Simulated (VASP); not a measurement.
# VMoS3 (P4/mmm) in VASP: single point with PBE

Aim: the single point of VMoS3 with PBE.

All numbers are computed with VASP 6.6.1; they aren't measurements. Logs are shortened: lines on timing, memory, paths and dates and some standing lists are left out, and cuts for length are marked.

## (1) The cell of the first run

It takes space group P4/mmm (No. 123, tetragonal). The conventional cell has a = 3.343 Å, b = 3.343 Å, c = 8.995 Å, α = 90.00°, β = 90.00°, γ = 90.00°. V (site symmetry 4/mmm) has 6 S at 2.32 to 2.36 Å within 3.1 Å. Mo (site symmetry 4/mmm) has 2 S at 2.18 Å within 2.9 Å. S (site symmetry 4mm) has 1 Mo at 2.18 Å and 1 V at 2.32 Å within 2.9 Å. Within 3.1 Å of S (site symmetry 4/mmm) lie 4 V at 2.36 Å.

The cell was generated, and may not be a known phase.

## (2) Single point, PBE, collinear spin, ferromagnetic start

File INCAR:

```
ALGO     = Normal         # electronic algorithm
EDIFF    = 1E-6           # SCF threshold, eV
ENCUT    = 500            # plane-wave cutoff, eV
GGA      = PE             # functional
GGA_COMPAT= F            
ISIF     = 2              # what is computed and relaxed
ISMEAR   = 0              # smearing method
ISPIN    = 2              # spin polarisation
LASPH    = T              # aspherical terms in the spheres
LCHARG   = F              # write CHGCAR
LMAXMIX  = 4              # l up to which the mixer works
LORBIT   = 11             # projections on sites
LREAL    = F              # projectors in reciprocal space
LWAVE    = F              # write WAVECAR
MAGMOM   = 2 1 0 0 0      # initial moments
NBANDS   = 34             # bands
NELM     = 200            # most SCF steps
PREC     = Accurate       # precision mode
SIGMA    = 0.15           # smearing width, eV
```

File KPOINTS:

```
k-points
0
Gamma
  3 3 2
```

File POSCAR:

```
VMoS3
1.0
    3.3426421134      0.0000000000      0.0000000000
    0.0000000000      3.3426421134      0.0000000000
    0.0000000000      0.0000000000      8.9953093801
V Mo S
1 1 3
Direct
    0.0000000000      0.0000000000      0.5000000000
    0.0000000000      0.0000000000      0.0000000000
    0.0000000000      0.0000000000      0.7574638914
    0.0000000000      0.0000000000      0.2425361086
    0.5000000000      0.5000000000      0.5000000000
```

Potentials or basis: VASP PAW PBE potentials, release 64 (V_sv, Mo_sv, S).

Run with:

```
$ cat potpaw_PBE.64/V_sv/POTCAR potpaw_PBE.64/Mo_sv/POTCAR potpaw_PBE.64/S/POTCAR > POTCAR
$ mpirun -np 1 vasp_std > vasp.out
```

OUTCAR:

```text
EDIFF = 1E-6
   ENCUT = 500
   GGA = PE
   ISIF = 2
   ISMEAR = 0
   ISPIN = 2
   LASPH = T
   LORBIT = 11
   LREAL = F
   NELM = 200
   PREC = Accurate

 ion  position               nearest neighbor table
   1  0.000  0.000  0.500-   3 2.32   4 2.32   5 2.36   5 2.36   5 2.36   5 2.36
   2  0.000  0.000  0.000-   3 2.18   4 2.18
   3  0.000  0.000  0.757-   2 2.18   1 2.32
   4  0.000  0.000  0.243-   2 2.18   1 2.32
   5  0.500  0.500  0.500-   1 2.36   1 2.36   1 2.36   1 2.36

  LATTYP: Found a simple tetragonal cell.
 ALAT       =     3.3426421134
 C/A-ratio  =     2.6910776191

  Lattice vectors:

 A1 = (   3.3426421134,   0.0000000000,   0.0000000000)
 A2 = (   0.0000000000,   3.3426421134,   0.0000000000)
 A3 = (   0.0000000000,   0.0000000000,   8.9953093801)

Analysis of symmetry for initial positions (statically):
=====================================================================
 Subroutine PRICEL returns:
 Original cell was already a primitive cell.

 Routine SETGRP: Setting up the symmetry group for a
 simple tetragonal supercell.

 Subroutine GETGRP returns: Found 16 space group operations
 (whereof 16 operations were pure point group operations)
 out of a pool of 16 trial point group operations.

The static configuration has the point symmetry D_4h.

Analysis of symmetry for dynamics (positions and initial velocities):
=====================================================================
 Subroutine PRICEL returns:
 Original cell was already a primitive cell.

 Routine SETGRP: Setting up the symmetry group for a
 simple tetragonal supercell.

 Subroutine GETGRP returns: Found 16 space group operations
 (whereof 16 operations were pure point group operations)
 out of a pool of 16 trial point group operations.

The dynamic configuration has the point symmetry D_4h.

Analysis of structural, dynamic, and magnetic symmetry:
=====================================================================
 Subroutine PRICEL returns:
 Original cell was already a primitive cell.

 Routine SETGRP: Setting up the symmetry group for a
 simple tetragonal supercell.

 Subroutine GETGRP returns: Found 16 space group operations
 (whereof 16 operations were pure point group operations)
 out of a pool of 16 trial point group operations.

The overall configuration has the point symmetry D_4h.

 Subroutine INISYM returns: Found 16 space group operations
 (whereof 16 operations are pure point group operations),
 and found     1 'primitive' translations

----------------------------------------------------------------------------------------

                                     Primitive cell

  volume of cell :     100.5069

  direct lattice vectors                    reciprocal lattice vectors
     3.342642113  0.000000000  0.000000000     0.299164543  0.000000000  0.000000000
     0.000000000  3.342642113  0.000000000     0.000000000  0.299164543  0.000000000
     0.000000000  0.000000000  8.995309380     0.000000000  0.000000000  0.111169050

  length of vectors
     3.342642113  3.342642113  8.995309380     0.299164543  0.299164543  0.111169050

  position of ions in fractional coordinates (direct lattice)
     0.000000000  0.000000000  0.500000000
     0.000000000  0.000000000  0.000000000
     0.000000000  0.000000000  0.757463891
     0.000000000  0.000000000  0.242536109
     0.500000000  0.500000000  0.500000000

  ion indices of the primitive-cell ions
   primitive index   ion index
                 1           1
                 2           2
                 3           3
                 4           4
                 5           5

----------------------------------------------------------------------------------------

 KPOINTS: k-points

Automatic generation of k-mesh.
 Grid dimensions read from file:
 generate k-points for:    3    3    2

 Generating k-lattice:

  Cartesian coordinates                     Fractional coordinates (reciprocal lattice)
     0.099721514  0.000000000  0.000000000     0.333333333  0.000000000  0.000000000
     0.000000000  0.099721514  0.000000000     0.000000000  0.333333333  0.000000000
     0.000000000  0.000000000  0.055584525     0.000000000  0.000000000  0.500000000

  Length of vectors
     0.099721514  0.099721514  0.055584525

  Shift w.r.t. Gamma in fractional coordinates (k-lattice)
     0.000000000  0.000000000  0.000000000

 Subroutine IBZKPT returns following result:
 ===========================================

 Found      6 irreducible k-points:

 Following reciprocal coordinates:
            Coordinates               Weight
  0.000000  0.000000  0.000000      1.000000
  0.333333  0.000000  0.000000      4.000000
  0.333333  0.333333  0.000000      4.000000
  0.000000  0.000000  0.500000      1.000000
  0.333333  0.000000  0.500000      4.000000
  0.333333  0.333333  0.500000      4.000000
   k-points           NKPTS =      6   k-points in BZ     NKDIM =      6   number of bands    NBANDS=     34
   number of dos      NEDOS =    301   number of ions     NIONS =      5
   total plane-waves  NPLWV =  40320
   dimension x,y,z NGX =    24 NGY =   24 NGZ =   70
   dimension x,y,z NGXF=    48 NGYF=   48 NGZF=  140
   ions per type =               1   1   3
   NGX,Y,Z   is equivalent  to a cutoff of  11.94, 11.94, 12.94 a.u.
   NGXF,Y,Z  is equivalent  to a cutoff of  23.87, 23.87, 25.87 a.u.
 SYSTEM =  unknown system
   PREC   = accura    normal or accurate (medium, high low for compatibility)
   ISTART =      0    job   : 0-new  1-cont  2-samecut
   ICHARG =      2    charge: 1-file 2-atom 10-const
   ISPIN  =      2    spin polarized calculation?
   LNONCOLLINEAR =      F non collinear calculations
   LSORBIT =      F    spin-orbit coupling
   LASPH  =      T    aspherical Exc in radial PAW
   ENCUT  =  500.0 eV  36.75 Ry    6.06 a.u.   6.09  6.09 16.40*2*pi/ulx,y,z
   NELM   =    200;   NELMIN=  2; NELMDL= -5     # of ELM steps
   EDIFF  = 0.1E-05   stopping-criterion for ELM
   LREAL  =      F    real-space projection
   EDIFFG = 0.1E-04   stopping-criterion for IOM
   NSW    =      0    number of steps for IOM
   IBRION =     -1    ionic relax: 0-MD 1-quasi-New 2-CG
   NFREE  =      0    steps in history (QN), initial steepest desc. (CG)
   ISIF   =      2    stress and relaxation
   ISYM   =      2    0-nonsym 1-usesym 2-fastsym
   POTIM  = 0.5000    time-step for ionic-motion
   TEBEG  =    0.0;   TEEND  =   0.0 temperature during run
   PSTRESS=    0.0 pullay stress
   NELECT =      45.0000    total number of electrons
   NUPDOWN=      -1.0000    fix difference up-down
   EMIN   =  10.00;   EMAX   =-10.00  energy-range for DOS
   EFERMI =   0.00;   METHOD = LEGACY
   ISMEAR =     0;   SIGMA  =   0.15  broadening in eV -4-tet -1-fermi 0-gaus
   EFERMI_NEDOS =   21; number of points for ismear=-14 and -15
   IALGO  =     38    algorithm
   IMIX   =      4    mixing-type and parameters
     AMIX     =   0.40;   BMIX     =  1.00
     AMIX_MAG =   1.60;   BMIX_MAG =  1.00
  volume/ion in A,a.u.               =      20.10       135.65
  Fermi-wavevector in a.u.,A,eV,Ry     =   1.252412  2.366715 21.341208  1.568535
  Thomas-Fermi vector in A             =   2.386313
   LORBIT       =     11    0 simple, 1 ext, 2 COOP (PROOUT), +10 PAW based schemes
   GGA     = PE    functional components
   LHFCALC =     F    Hartree Fock is set to
   AEXX    =    0.0000 exact exchange contribution
   IVDW    =     0    specifies the selected vdW correction
   LEPSILON=     F    determine dielectric tensor
   LRPA    =     F    only Hartree local field effects (RPA)
 spin polarized calculation
 Gauss-broadening in eV      SIGMA  =   0.15
  energy-cutoff  :      500.00
  volume of cell :      100.51
 maximum number of plane-waves:      2570
   NGX = 13   NGY = 13   NGZ = 33

 number of electron      45.0000017 magnetization       1.8016270

 Free energy of the ion-electron system (eV)
  ---------------------------------------------------
  ext. energy  EPLUGINS =         0.00000000
  ---------------------------------------------------
  free energy    TOTEN  =       -31.86470280 eV

  energy without entropy =      -31.83103757  energy(sigma->0) =      -31.84787018

 E-fermi :   5.8326     XC(G=0): -10.1841

 val. band max:        5.8283245542   @ k =   0.3333   0.0000   0.0000
 cond. band min:       5.8696802629   @ k =   0.3333   0.3333   0.5000
 fundamental gap:      0.0413557087
 Fermi energy:         5.8325803998

 spin component 1

 k-point     1 :       0.0000    0.0000    0.0000
  band No.  band energies     occupation
      1     -59.4185      1.00000
      2     -55.8184      1.00000
      3     -33.3146      1.00000
      4     -33.2479      1.00000
      5     -33.2479      1.00000
      6     -30.1572      1.00000
[... 26 lines left out ...]
     33      13.1415      0.00000
     34      13.2337      0.00000

 k-point     2 :       0.3333    0.0000    0.0000
  band No.  band energies     occupation
      1     -59.4154      1.00000
      2     -55.8122      1.00000
      3     -33.3108      1.00000
      4     -33.2967      1.00000
      5     -33.2426      1.00000
      6     -30.1482      1.00000
[... 26 lines left out ...]
     33      12.7441      0.00000
     34      14.2992      0.00000
[... 109 lines left out ...]
     33      12.9481      0.00000
     34      13.6661      0.00000

 k-point     6 :       0.3333    0.3333    0.5000
  band No.  band energies     occupation
      1     -59.4125      1.00000
      2     -55.8061      1.00000
      3     -33.3072      1.00000
      4     -33.2894      1.00000
      5     -33.2872      1.00000
      6     -30.1395      1.00000
[... 26 lines left out ...]
     33      12.4439      0.00000
     34      13.2101      0.00000
 Fermi energy:         5.8325803998

 spin component 2

 k-point     1 :       0.0000    0.0000    0.0000
  band No.  band energies     occupation
      1     -58.3480      1.00000
      2     -55.3627      1.00000
      3     -32.2415      1.00000
      4     -32.1961      1.00000
      5     -32.1961      1.00000
      6     -29.8527      1.00000
[... 26 lines left out ...]
     33      13.1730      0.00000
     34      13.2013      0.00000

 k-point     2 :       0.3333    0.0000    0.0000
  band No.  band energies     occupation
      1     -58.3448      1.00000
      2     -55.3566      1.00000
      3     -32.2479      1.00000
      4     -32.2374      1.00000
      5     -32.1903      1.00000
      6     -29.8437      1.00000
[... 26 lines left out ...]
     33      12.8283      0.00000
     34      14.3077      0.00000
[... 109 lines left out ...]
     33      13.1472      0.00000
     34      13.7253      0.00000

 k-point     6 :       0.3333    0.3333    0.5000
  band No.  band energies     occupation
      1     -58.3418      1.00000
      2     -55.3505      1.00000
      3     -32.2398      1.00000
      4     -32.2372      1.00000
      5     -32.2336      1.00000
      6     -29.8350      1.00000
[... 26 lines left out ...]
     33      12.6087      0.00000
     34      13.4122      0.00000

------------------------ aborting loop because EDIFF is reached ----------------------------------------

  FORCE on cell =-STRESS in cart. coord.  units (eV):
  Direction    XX          YY          ZZ          XY          YZ          ZX
  --------------------------------------------------------------------------------------
  -------------------------------------------------------------------------------------
  Total        0.0468516      0.0468516      0.2436138      0.0000000     -0.0000000      0.0000000
  in kB        0.7468601      0.7468601      3.8834408      0.0000000     -0.0000000      0.0000000
  external PRESSURE =       1.7923870 kB  Pullay stress =       0.0000000 kB

 VOLUME and BASIS-vectors are now :
 -----------------------------------------------------------------------------
  energy-cutoff  :      500.00
  volume of cell :      100.51
      direct lattice vectors                 reciprocal lattice vectors
     3.342642113  0.000000000  0.000000000     0.299164543  0.000000000  0.000000000
     0.000000000  3.342642113  0.000000000     0.000000000  0.299164543  0.000000000
     0.000000000  0.000000000  8.995309380     0.000000000  0.000000000  0.111169050

 POSITION                                       TOTAL-FORCE (eV/Angst)
 -----------------------------------------------------------------------------------
      0.00000      0.00000      4.49765         0.000000      0.000000      0.000000
      0.00000      0.00000      0.00000         0.000000      0.000000      0.000000
      0.00000      0.00000      6.81362        -0.000000      0.000000     -0.052282
      0.00000      0.00000      2.18169         0.000000     -0.000000      0.052282
      1.67132      1.67132      4.49765         0.000000      0.000000      0.000000
 -----------------------------------------------------------------------------------
    total drift:                                0.000000      0.000000      0.000000

  FREE ENERGIE OF THE ION-ELECTRON SYSTEM (eV)
  ---------------------------------------------------
  free  energy   TOTEN  =       -31.8647027970 eV

  energy  without entropy=      -31.8310375679  energy(sigma->0) =      -31.84787018

 total charge

# of ion       s       p       d       tot
------------------------------------------
    1        2.225   6.219   3.096  11.540
    2        2.266   6.139   3.866  12.271
    3        1.358   2.370   0.000   3.728
    4        1.358   2.370   0.000   3.728
    5        1.327   2.422   0.000   3.749
--------------------------------------------------
tot          8.534  19.521   6.962  35.016

 magnetization (x)

# of ion       s       p       d       tot
------------------------------------------
    1        0.014   0.008   1.050   1.072
    2        0.007   0.010   0.678   0.695
    3       -0.005  -0.076   0.000  -0.081
    4       -0.005  -0.076   0.000  -0.081
    5        0.000  -0.010   0.000  -0.010
--------------------------------------------------
tot          0.013  -0.145   1.728   1.596
```

Run time: 40 s. Hardware: 1 thread of Intel Xeon 8481C, shared host; peak memory 0.23 GiB.

Results:

| Item | Value |
| --- | --- |
| Free energy | -31.8647 eV |
| Pressure | 0.2 GPa |
| Largest force | 0.052 eV/Å |
| Net moment | 1.80 μB per cell |
| Site moments | V +1.07; Mo +0.69; S -0.08, -0.01 (each value once) μB |
| Valence electrons inside the program's atomic spheres | V 11.54; Mo 12.27; S 3.73, 3.75 (each value once) |

Forces in eV/Å, atoms in the order of the input:
```
V    0.000  0.000  0.000
Mo   0.000  0.000  0.000
S    0.000  0.000 -0.052
S    0.000  0.000  0.052
S    0.000  0.000  0.000
```

Stress tensor (GPa, compression positive):
```
0.07 0.00 0.00
0.00 0.07 0.00
0.00 0.00 0.39
```

Caveat: the k points lie up to 0.63 Å⁻¹ apart. With open d or f shells a metallic result of PBE can be an artefact of self-interaction; +U or a hybrid may open a gap.
